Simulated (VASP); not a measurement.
# Na2Hg (P3m1) in VASP: single point with PBE0

Aim: the single point of Na2Hg with PBE0.

Everything below comes from runs of VASP 6.6.1. Logs are shortened: lines on timing, memory, paths and dates and some standing lists are left out, and cuts for length are marked.

## 1. The cell of the first run

The typed cell holds 3 atoms: a = 3.620 Å, b = 3.620 Å, c = 5.900 Å, α = 90.00°, β = 90.00°, γ = 120.00°.

## 2. Single point, PBE0

POSCAR

```
Na2Hg
1.0
    3.6195010000      0.0000000000      0.0000000000
   -1.8097500000      3.1345860000      0.0000000000
    0.0000000000      0.0000000000      5.8996630000
Na Hg
2 1
Direct
    0.3333300000      0.6666700000      0.2610000000
    0.6666700000      0.3333300000      0.7960000000
    0.0000000000      0.0000000000      0.0280000000
```

INCAR.step1

```
SYSTEM = Na2Hg
PREC = Accurate
ENCUT = 400
EDIFF = 1E-5
ISMEAR = 1
SIGMA = 0.0515
LREAL = .False.
LASPH = .True.
NELM = 120
ALGO = Normal
ISIF = 2
LWAVE = .True.
LCHARG = .False.
GGA = PE
NBANDS = 20
GGA_COMPAT = .False.
```

INCAR.step2

```
SYSTEM = Na2Hg
PREC = Accurate
ENCUT = 400
EDIFF = 1E-6
ISMEAR = 1
SIGMA = 0.0515
LREAL = .False.
LASPH = .True.
NELM = 120
ALGO = Normal
ISIF = 2
LWAVE = .False.
LCHARG = .False.
GGA = PE
LHFCALC = .True.
AEXX = 0.25
PRECFOCK = Normal
ISTART = 1
NBANDS = 20
GGA_COMPAT = .False.
```

KPOINTS

```
regular mesh
0
Gamma
  4 4 2
  0 0 0
```

Potentials or basis: VASP PAW PBE potentials, release 64 (Na_pv, Hg).

Command:

```console
> cat potpaw_PBE.64/Na_pv/POTCAR potpaw_PBE.64/Hg/POTCAR > POTCAR
> cp INCAR.step1 INCAR
> mpirun -np 1 vasp_std > vasp.out
> cp INCAR.step2 INCAR
> mpirun -np 1 vasp_std > vasp.out
```

OUTCAR:

```text
SYSTEM = Na2Hg
   PREC = Accurate
   ENCUT = 400
   EDIFF = 1E-6
   ISMEAR = 1
   LREAL = .False.
   LASPH = .True.
   NELM = 120
   ISIF = 2
   GGA = PE
   LHFCALC = .True.
   AEXX = 0.25
   PRECFOCK = Normal
   ISTART = 1

 ion  position               nearest neighbor table
   1  0.333  0.667  0.261-   3 2.50   3 2.50   3 2.50
   2  0.667  0.333  0.796-   3 2.50   3 2.50   3 2.50
   3  0.000  0.000  0.028-   2 2.50   2 2.50   2 2.50   1 2.50   1 2.50   1 2.50

  LATTYP: Found a hexagonal cell.
 ALAT       =     3.6195010000
 C/A-ratio  =     1.6299658434

  Lattice vectors:

 A1 = (   3.6195010000,   0.0000000000,   0.0000000000)
 A2 = (  -1.8097500000,   3.1345860000,   0.0000000000)
 A3 = (   0.0000000000,   0.0000000000,   5.8996630000)

Analysis of symmetry for initial positions (statically):
=====================================================================
 Subroutine PRICEL returns:
 Original cell was already a primitive cell.

 Routine SETGRP: Setting up the symmetry group for a
 hexagonal supercell.

 Subroutine GETGRP returns: Found  2 space group operations
 (whereof  2 operations were pure point group operations)
 out of a pool of 24 trial point group operations.

The static configuration has the point symmetry C_1h.

Analysis of symmetry for dynamics (positions and initial velocities):
=====================================================================
 Subroutine PRICEL returns:
 Original cell was already a primitive cell.

 Routine SETGRP: Setting up the symmetry group for a
 hexagonal supercell.

 Subroutine GETGRP returns: Found  2 space group operations
 (whereof  2 operations were pure point group operations)
 out of a pool of 24 trial point group operations.

The dynamic configuration has the point symmetry C_1h.

 Subroutine INISYM returns: Found  2 space group operations
 (whereof  2 operations are pure point group operations),
 and found     1 'primitive' translations

----------------------------------------------------------------------------------------

                                     Primitive cell

  volume of cell :      66.9354

  direct lattice vectors                    reciprocal lattice vectors
     3.619501000  0.000000000  0.000000000     0.276281178  0.159510654  0.000000000
    -1.809750000  3.134586000  0.000000000     0.000000000  0.319021395  0.000000000
     0.000000000  0.000000000  5.899663000     0.000000000  0.000000000  0.169501207

  length of vectors
     3.619501000  3.619506106  5.899663000     0.319021846  0.319021395  0.169501207

  position of ions in fractional coordinates (direct lattice)
     0.333330000  0.666670000  0.261000000
     0.666670000  0.333330000  0.796000000
     0.000000000  0.000000000  0.028000000

  ion indices of the primitive-cell ions
   primitive index   ion index
                 1           1
                 2           2
                 3           3

----------------------------------------------------------------------------------------

 KPOINTS: regular mesh

Automatic generation of k-mesh.
 Grid dimensions read from file:
 generate k-points for:    4    4    2

 Generating k-lattice:

  Cartesian coordinates                     Fractional coordinates (reciprocal lattice)
     0.069070294  0.039877663  0.000000000     0.250000000 -0.000000000  0.000000000
     0.000000000  0.079755349  0.000000000     0.000000000  0.250000000  0.000000000
     0.000000000  0.000000000  0.084750604     0.000000000  0.000000000  0.500000000

  Length of vectors
     0.079755461  0.079755349  0.084750604

  Shift w.r.t. Gamma in fractional coordinates (k-lattice)
     0.000000000  0.000000000  0.000000000

 Subroutine IBZKPT returns following result:
 ===========================================

 Found     14 irreducible k-points:

 Following reciprocal coordinates:
            Coordinates               Weight
  0.000000  0.000000  0.000000      1.000000
  0.250000 -0.000000  0.000000      4.000000
 -0.250000  0.250000  0.000000      2.000000
  0.500000 -0.000000  0.000000      2.000000
  0.500000  0.500000  0.000000      1.000000
  0.250000  0.250000  0.000000      2.000000
 -0.250000  0.500000  0.000000      4.000000
  0.000000  0.000000  0.500000      1.000000
  0.250000 -0.000000  0.500000      4.000000
 -0.250000  0.250000  0.500000      2.000000
  0.500000 -0.000000  0.500000      2.000000
  0.500000  0.500000  0.500000      1.000000
  0.250000  0.250000  0.500000      2.000000
 -0.250000  0.500000  0.500000      4.000000
   k-points           NKPTS =     14   k-points in BZ     NKDIM =     32   number of bands    NBANDS=     20
   number of dos      NEDOS =    301   number of ions     NIONS =      3
   total plane-waves  NPLWV =  23040
   dimension x,y,z NGX =    24 NGY =   24 NGZ =   40
   dimension x,y,z NGXF=    48 NGYF=   48 NGZF=   80
   ions per type =               2   1
   NGX,Y,Z   is equivalent  to a cutoff of  11.02, 11.02, 11.27 a.u.
   NGXF,Y,Z  is equivalent  to a cutoff of  22.05, 22.05, 22.54 a.u.
 SYSTEM =  Na2Hg
   PREC   = accura    normal or accurate (medium, high low for compatibility)
   ISTART =      1    job   : 0-new  1-cont  2-samecut
   ICHARG =      0    charge: 1-file 2-atom 10-const
   ISPIN  =      1    spin polarized calculation?
   LNONCOLLINEAR =      F non collinear calculations
   LSORBIT =      F    spin-orbit coupling
   LASPH  =      T    aspherical Exc in radial PAW
   ENCUT  =  400.0 eV  29.40 Ry    5.42 a.u.   5.90  5.90  9.62*2*pi/ulx,y,z
   NELM   =    120;   NELMIN=  2; NELMDL=  0     # of ELM steps
   EDIFF  = 0.1E-05   stopping-criterion for ELM
   LREAL  =      F    real-space projection
   EDIFFG = 0.1E-04   stopping-criterion for IOM
   NSW    =      0    number of steps for IOM
   IBRION =     -1    ionic relax: 0-MD 1-quasi-New 2-CG
   NFREE  =      0    steps in history (QN), initial steepest desc. (CG)
   ISIF   =      2    stress and relaxation
   ISYM   =      3    0-nonsym 1-usesym 2-fastsym
   POTIM  = 0.5000    time-step for ionic-motion
   TEBEG  =    0.0;   TEEND  =   0.0 temperature during run
   PSTRESS=    0.0 pullay stress
   NELECT =      26.0000    total number of electrons
   NUPDOWN=      -1.0000    fix difference up-down
   EMIN   =  10.00;   EMAX   =-10.00  energy-range for DOS
   EFERMI =   0.00;   METHOD = LEGACY
   ISMEAR =     1;   SIGMA  =   0.05  broadening in eV -4-tet -1-fermi 0-gaus
   EFERMI_NEDOS =   21; number of points for ismear=-14 and -15
   IALGO  =     38    algorithm
   IMIX   =      1    mixing-type and parameters
     AMIX     =   0.40;   BMIX     =  1.00
     AMIX_MAG =   1.60;   BMIX_MAG =  1.00
  volume/ion in A,a.u.               =      22.31       150.57
  Fermi-wavevector in a.u.,A,eV,Ry     =   1.194485  2.257249 19.412706  1.426794
  Thomas-Fermi vector in A             =   2.330474
   LORBIT       =      0    0 simple, 1 ext, 2 COOP (PROOUT), +10 PAW based schemes
   GGA     = PE    functional components
   LHFCALC =     T    Hartree Fock is set to
   PRECFOCK=normal    Normal, Fast or Accurate (Low or Medium for compatibility)
   ENCUT4O =  -1.0   cutoff for four orbital integrals eV
   NKREDX  =     1    reduce k-point grid by
   NKREDY  =     1    reduce k-point grid by
   NKREDZ  =     1    reduce k-point grid by
   AEXX    =    0.2500 exact exchange contribution
   HFSCREEN=    0.0000 screening length (either q_TF or 0.3 A-1)
   HFSCREENC=   0.0000 screening length for correlation (either q_TF or 0.3 A-1)
   ENCUTFOCK=  -1.0 apply spherical cutoff to Coloumb kernel
   IVDW    =     0    specifies the selected vdW correction
   LEPSILON=     F    determine dielectric tensor
   LRPA    =     F    only Hartree local field effects (RPA)
 non-spin polarized calculation
 Methfessel and Paxton  Order N= 1 SIGMA  =   0.05
  energy-cutoff  :      400.00
  volume of cell :       66.94
 maximum number of plane-waves:      1244
  NGX = 18; NGY = 18; NGZ = 30

 number of electron      26.0000029 magnetization

 Free energy of the ion-electron system (eV)
  ---------------------------------------------------
  ext. energy  EPLUGINS =         0.00000000
  ---------------------------------------------------
  free energy    TOTEN  =        -1.11054256 eV

  energy without entropy =       -1.10921446  energy(sigma->0) =       -1.11009986

 E-fermi :   2.4767     XC(G=0):  -6.9493

 val. band max:        2.4606634258   @ k =  -0.2500   0.5000   0.5000
 cond. band min:       3.1256193325   @ k =   0.5000  -0.0000   0.5000
 fundamental gap:      0.6649559067
 Fermi energy:         2.4767078859

 k-point     1 :       0.0000    0.0000    0.0000
  band No.  band energies     occupation
      1     -25.5540      2.00000
      2     -25.5138      2.00000
      3     -25.5121      2.00000
      4     -25.4881      2.00000
      5     -25.4866      2.00000
      6     -25.4724      2.00000
[... 12 lines left out ...]
     19      14.8660      0.00000
     20      14.8705      0.00000

 k-point     2 :       0.2500   -0.0000    0.0000
  band No.  band energies     occupation
      1     -25.5448      2.00000
      2     -25.5267      2.00000
      3     -25.5137      2.00000
      4     -25.5123      2.00000
      5     -25.4957      2.00000
      6     -25.4797      2.00000
[... 12 lines left out ...]
     19      14.0586      0.00000
     20      14.1211      0.00000

 k-point     3 :      -0.2500    0.2500    0.0000
  band No.  band energies     occupation
      1     -25.5439      2.00000
      2     -25.5261      2.00000
      3     -25.5145      2.00000
      4     -25.5121      2.00000
      5     -25.4969      2.00000
      6     -25.4794      2.00000
[... 12 lines left out ...]
     19      14.0601      0.00000
     20      14.1215      0.00000

 k-point     4 :       0.5000   -0.0000    0.0000
  band No.  band energies     occupation
      1     -25.5608      2.00000
      2     -25.5347      2.00000
      3     -25.5106      2.00000
      4     -25.5089      2.00000
      5     -25.5050      2.00000
      6     -25.4993      2.00000
[... 199 lines left out ...]
 k-point    13 :       0.2500    0.2500    0.5000
  band No.  band energies     occupation
      1     -25.5520      2.00000
      2     -25.5366      2.00000
      3     -25.5228      2.00000
      4     -25.5114      2.00000
      5     -25.5017      2.00000
      6     -25.4938      2.00000
[... 12 lines left out ...]
     19      11.7393      0.00000
     20      14.5459      0.00000

 k-point    14 :      -0.2500    0.5000    0.5000
  band No.  band energies     occupation
      1     -25.5509      2.00000
      2     -25.5353      2.00000
      3     -25.5248      2.00000
      4     -25.5126      2.00000
      5     -25.5011      2.00000
      6     -25.4938      2.00000
[... 12 lines left out ...]
     19      11.7388      0.00000
     20      14.5466      0.00000

------------------------ aborting loop because EDIFF is reached ----------------------------------------

  FORCE on cell =-STRESS in cart. coord.  units (eV):
  Direction    XX          YY          ZZ          XY          YZ          ZX
  --------------------------------------------------------------------------------------
  -------------------------------------------------------------------------------------
  Total       10.5195409     10.4217742      6.8826974     -0.0847026      0.0207939     -0.0360160
  in kB      251.7974190    249.4572591    164.7453483     -2.0274553      0.4977261     -0.8620848
  external PRESSURE =     222.0000088 kB  Pullay stress =       0.0000000 kB

 VOLUME and BASIS-vectors are now :
 -----------------------------------------------------------------------------
  energy-cutoff  :      400.00
  volume of cell :       66.94
      direct lattice vectors                 reciprocal lattice vectors
     3.619501000  0.000000000  0.000000000     0.276281178  0.159510654  0.000000000
    -1.809750000  3.134586000  0.000000000     0.000000000  0.319021395  0.000000000
     0.000000000  0.000000000  5.899663000     0.000000000  0.000000000  0.169501207

 POSITION                                       TOTAL-FORCE (eV/Angst)
 -----------------------------------------------------------------------------------
     -0.00002      2.08973      1.53981        -0.010912      0.006300      2.924477
      1.80977      1.04485      4.69613         0.011066     -0.006389     -2.949453
      0.00000      0.00000      0.16519        -0.000154      0.000089      0.024975
 -----------------------------------------------------------------------------------
    total drift:                               -0.000001      0.000001     -0.000828

  FREE ENERGIE OF THE ION-ELECTRON SYSTEM (eV)
  ---------------------------------------------------
  free  energy   TOTEN  =        -1.1105425567 eV

  energy  without entropy=       -1.1092144567  energy(sigma->0) =       -1.11009986
```

It took 19 min on 1 thread of Intel Xeon 8259CL, shared host; peak memory 0.17 GiB.

What came out:

* Free energy: -1.1105 eV
* Pressure: 22.2 GPa
* Largest force: 2.949 eV/Å
* Band gap on the k mesh: zero (bands 13 and 14 overlap by 1.41 eV)

Forces on the atoms (eV/Å):
```
Na  -0.011  0.006  2.924
Na   0.011 -0.006 -2.949
Hg   0.000  0.000  0.025
```

Levels at points of the mesh, in eV from the Fermi level:
```tsv
k point	band 9	band 10	band 11	band 12	band 13	band 14	band 15	band 16	band 17	band 18
(0.00, 0.00, 0.00)	-9.95	-9.71	-9.70	-8.80	-1.22	-0.73	8.52	8.53	11.57	12.31
(0.50, 0.00, 0.00)	-9.77	-9.65	-9.35	-5.01	-2.46	2.79	3.58	3.79	5.54	6.04
(0.50, 0.50, 0.00)	-9.76	-9.66	-9.35	-5.02	-2.46	2.79	3.58	3.79	5.55	6.04
(0.00, 0.00, 0.50)	-9.95	-9.71	-9.70	-8.50	-3.89	4.66	6.61	8.74	8.74	11.59
(0.50, 0.00, 0.50)	-9.77	-9.63	-9.35	-4.85	-2.15	0.65	2.35	5.70	7.47	9.09
(0.50, 0.50, 0.50)	-9.76	-9.63	-9.35	-4.86	-2.14	0.65	2.35	5.71	7.47	9.09
```

Caveat: the k points lie up to 0.53 Å⁻¹ apart, too coarse for converged energies and pressures of a metal; the PAW data sets were made with another functional, which shifts forces and pressure a little; spin-orbit coupling is left out, which moves the levels of the heavy elements.

The gap in the log of VASP goes by the Fermi energy; the results here count the filled bands.